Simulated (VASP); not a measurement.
**InP: single point with PBE**

System: InP, a slab with vacuum.

```xyz
2
Lattice="4.2257 0.0000 0.0000 -2.1128 3.6595 0.0000 0.0000 0.0000 28.0000" Properties=species:S:1:pos:R:3 pbc="T T T"
In    0.0000    2.4397   14.2490
P     2.1128    1.2198   13.7510
```

```json
{
 "Program": "VASP 6.6.1",
 "Task": "single point",
 "Functional": "PBE",
 "Potentials or basis": "VASP PAW PBE potentials, release 64 (In_d, P)",
 "Cutoff": "400 eV",
 "k mesh": "6 × 6 × 1",
 "Occupations": "gaussian, width 0.1 eV",
 "Spin": "no spin polarisation",
 "Dipole correction": "yes",
 "Further INCAR settings": "ALGO = Normal; EDIFF = 1e-06; NBANDS = 16; NELMDL = -8"
}
```

```json
{
 "Largest force": "0.009 eV/Å",
 "Band gap on the k mesh": "1.05 eV (least direct gap 1.24 eV)"
}
```

Forces in eV/Å, atoms in the order of the input:
```
In   0.000  0.000 -0.009
P    0.000  0.000  0.009
```

Levels at points of the mesh, in eV from the valence-band top:
| k point | band 5 | band 6 | band 7 | band 8 | band 9 | band 10 | band 11 | band 12 | band 13 | band 14 |
| --- | --- | --- | --- | --- | --- | --- | --- | --- | --- | --- |
| (0.00, 0.00, 0.00) | -13.86 | -10.04 | -1.95 | -0.20 | -0.20 | 1.05 | 3.54 | 4.78 | 4.96 | 4.96 |
| (0.50, 0.00, 0.00) | -13.82 | -8.77 | -5.12 | -1.48 | -0.35 | 2.00 | 2.80 | 6.10 | 6.79 | 7.51 |

Wall time 63 s on 1 thread of Intel Xeon 8481C, with other jobs on the host, peak memory 0.38 GiB.

Caveat: spin-orbit coupling is left out, which moves the levels of the heavy elements.
